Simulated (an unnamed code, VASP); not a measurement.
# Two plane-wave programs on Na2GaOsC6N6

```
Na Ga Os C N
1.0
     0.00000    5.05100    5.05100
     5.05100    0.00000    5.05100
     5.05100    5.05100    0.00000
Na Ga Os C N
2 1 1 6 6
Direct
  0.25000 0.25000 0.25000
  0.75000 0.75000 0.75000
  0.50000 0.50000 0.50000
  0.00000 0.00000 0.00000
  0.81231 0.18769 0.18769
  0.18769 0.81231 0.18769
  0.18769 0.18769 0.81231
  0.18769 0.81231 0.81231
  0.81231 0.18769 0.81231
  0.81231 0.81231 0.18769
  0.69650 0.30350 0.30350
  0.30350 0.69650 0.30350
  0.30350 0.30350 0.69650
  0.30350 0.69650 0.69650
  0.69650 0.30350 0.69650
  0.69650 0.69650 0.30350
```

Alike in both runs: task single point; functional PBE; k mesh 4 × 4 × 4; occupations gaussian, width 0.1 eV; collinear spin.

|  | VASP | unnamed code |
| --- | --- | --- |
| version | VASP 6.6.1 | unnamed code |
| potentials or method | VASP PAW PBE potentials, release 64 (Na_pv, Ga_d, Os, C, N) | scalar-relativistic, plane waves, PAW |
| plane-wave cutoff (eV) | 520 | 420 |
| valence electrons in the cell | 89 | 101 |

|  | VASP | unnamed code | unnamed code less VASP |
| --- | --- | --- | --- |
| gap on the k mesh at the Fermi level (eV) | none | none | - |
| pressure (GPa) | 12.9 | 12.1 | -0.82 |
| rms of the force components (eV/Å) | 0.947 | 0.986 | +0.0384 |
| net moment per atom (μB) | 0.00 | 0.00 | 0.000 |

Atom by atom the forces differ by 0.127 eV/Å (rms over components). A gap of «none» marks a metal or a gap that the smearing closes. VASP's potentials hold 89 valence electrons a cell and the unnamed code's 101, so a difference there can come from the potentials and not from the codes. The unnamed code's warnings: seeded moment not kept.

Neither program's run includes spin-orbit coupling. Noted on VASP's run: the standard files for N, O and F lose accuracy on very short bonds.

Time and hardware:

- unnamed code: 20 s of wall time on 1 thread of an Intel Xeon Platinum 8488C (Sapphire Rapids), started by `dft run input.yaml --threads 1 --pin off --max-ram 2560MiB --backend cpu --events-out ev --progress --plain --runs-dir out`.

Each time is that of a single run on a shared host, so it is rough. A time includes anything else that the run computed. The unnamed code was a development build.
